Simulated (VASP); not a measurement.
Here is a VASP 6.6.1 calculation.

The input INCAR:

```
SYSTEM = LiNbO3
PREC     = Accurate       ! precision mode
ENCUT    = 520            ! plane-wave cutoff, eV
EDIFF    = 1E-6           ! SCF threshold, eV
ISMEAR   = 0              ! smearing method
SIGMA    = 0.05           ! smearing width, eV
LREAL    = Auto         
LASPH    = .TRUE.         ! aspherical terms in the spheres
NELM     = 80             ! most SCF steps
ALGO     = Normal         ! electronic algorithm
ISIF     = 2              ! what is computed and relaxed
LWAVE    = .FALSE.        ! write WAVECAR
LCHARG   = .TRUE.         ! write CHGCAR
GGA      = PE             ! functional
LELF     = .TRUE.         ! ELF
LVHAR    = .TRUE.       
NBANDS   = 84             ! bands
ISYM     = 0            
LUSENCCL = .FALSE.
```

The input KPOINTS:

```
regular mesh
0
G
  5 5 3
  0 0 0
```

The input POSCAR:

```
LiNbO3
1.0
   -5.1896854048      0.0000000000      0.0000000000
   -2.5948427024     -4.4943993982      0.0000000000
   -2.5948427024     -1.4981331327     15.3443622691
Li Nb O
4 4 12
Direct
    0.4406152217      0.4406152217      0.3804543348
    0.8754447062      0.8754447062      0.0759658815
    0.1580299639      0.1580299639      0.2282101082
    0.7232004795      0.7232004795      0.5326985615
    0.5262398894      0.5262398894      0.1235803317
    1.0914104050      1.0914104050      0.4280687851
    0.3739956628      0.3739956628      0.5803130117
    0.8088251472      0.8088251472      0.2758245584
    0.3670522695      0.7301517473      0.4854216803
    0.8018817540      0.1649812318      0.1809332270
    0.1196743028      0.3670522695      0.4854216803
    0.5545037873      0.8018817540      0.1809332270
    0.7301517473      0.1196743028      0.4854216803
    0.1649812318      0.5545037873      0.1809332270
    0.5192964962      0.2719185295      0.0286890003
    0.0844670118      0.8370890451      0.3331774536
    0.2719185295      0.8823959740      0.0286890003
    0.8370890451      0.4475664896      0.3331774536
    0.8823959740      0.5192964962      0.0286890003
    0.4475664896      0.0844670118      0.3331774536
```

Potentials or basis: VASP PAW PBE potentials, release 64 (Li_sv, Nb_sv, O).

Command:

```sh
$ cat potpaw_PBE.64/Li_sv/POTCAR potpaw_PBE.64/Nb_sv/POTCAR potpaw_PBE.64/O/POTCAR > POTCAR
$ mpirun -np 1 vasp_std > vasp.out
```

(1) What does it give for the largest force?

(2) Estimate the band gap on the k mesh.

Answers

(1) 3.788 eV/Å.

(2) zero (bands 68 and 69 overlap by 0.10 eV).

Caveat: the cell differs from its parent crystal (the distance across one plane changed); forces of over 1 eV/Å act on the atoms, so gaps and moduli don't describe the material at rest.

Timing: the PBE single point behind this (20 atoms in its input) needed 16 min (wall time) on one NVIDIA H100 GPU, with one MPI rank of AMD EPYC 7R13 (Zen 3). The host and GPU were shared with other jobs, which can slow a run.
